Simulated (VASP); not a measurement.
Write the native input for VASP 6.6.1 that does the following.

```
Task                   : single point
Functional             : PBE
Potentials or basis    : VASP PAW PBE potentials, release 64 (Si, Ge_d)
Cutoff                 : 500 eV
k mesh                 : 12 × 12 × 12
Occupations            : gaussian, width 0.1 eV
Spin                   : no spin polarisation
Dipole correction      : no
Further INCAR settings : ALGO = Normal; EDIFF = 1e-06; NBANDS = 21
```

The structure of Si3Ge lies in POSCAR:

```
Si3Ge
1.0
    0.0000000000      3.1684628946      3.1684628946
    3.1684628946      0.0000000000      3.1684628946
    3.1684628946      3.1684628946      0.0000000000
Si Ge
3 1
Direct
    0.7500000000      0.7500000000      0.7500000000
    0.2500000000      0.2500000000      0.2500000000
    0.0000000000      0.0000000000      0.0000000000
    0.5000000000      0.5000000000      0.5000000000
```

The cell was generated, and may not be a known phase.

These files were run (other wordings do the same):

INCAR

```
SYSTEM = Si3Ge
  ALGO = Normal
  EDIFF = 1E-6
  ENCUT = 500
  GGA = PE
  GGA_COMPAT = .False.
  ISIF = 2
  ISMEAR = 0
  LASPH = .True.
  LCHARG = .False.
  LREAL = .False.
  LWAVE = .False.
  NBANDS = 21
  NELM = 120
  PREC = Accurate
  SIGMA = 0.1
```

KPOINTS

```
k-points
0
Gamma
  12 12 12
  0 0 0
```

Potentials or basis: VASP PAW PBE potentials, release 64 (Si, Ge_d).

Run with:

```console
$ cat potpaw_PBE.64/Si/POTCAR potpaw_PBE.64/Ge_d/POTCAR > POTCAR
$ mpirun -np 1 vasp_std > vasp.out
```

It gave:

```json
{
 "Pressure": "-0.1 GPa",
 "Band gap on the k mesh": "zero (bands 13 and 14 overlap by 5.26 eV)"
}
```

It took 55 s on 1 thread of Intel Xeon 8481C, with other jobs on the host, peak memory 0.25 GiB.
